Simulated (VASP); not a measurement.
A run of VASP 6.6.1:

Contents of INCAR:

```
SYSTEM = NaI
PREC = Accurate
ENCUT = 520
EDIFF = 1E-7
ISMEAR = -1
SIGMA = 0.02
LREAL = .FALSE.
LASPH = .TRUE.
NELM = 80
ALGO = Normal
ISIF = 2
LWAVE = .FALSE.
LCHARG = .TRUE.
GGA = PE
LELF = .TRUE.
LVHAR = .TRUE.
NBANDS = 14
```

File KPOINTS:

```
regular mesh
0
G
  6 6 6
  0 0 0
```

The input POSCAR:

```
NaI
1.0
    0.0000000000      3.2650000000      3.2650000000
    3.2650000000      0.0000000000      3.2650000000
    3.2650000000      3.2650000000      0.0000000000
Na I
1 1
Direct
    0.0000000000      0.0000000000      0.0000000000
    0.5000000000      0.5000000000      0.5000000000
```

Potentials or basis: VASP PAW PBE potentials, release 64 (Na_pv, I).

Command:

```sh
$ cat potpaw_PBE.64/Na_pv/POTCAR potpaw_PBE.64/I/POTCAR > POTCAR
$ mpirun -np 1 vasp_std > vasp.out
```

Hardware: 1 thread of Intel(R) Xeon(R) 6975P-C (Granite Rapids) (shared host).

Task: Estimate the wall time of this run.

Result: Run time: 7.9 s on 1 thread of Intel(R) Xeon(R) 6975P-C (Granite Rapids) (shared host), peak memory 0.2 GiB. Counts: scf iterations 13, k points 16.
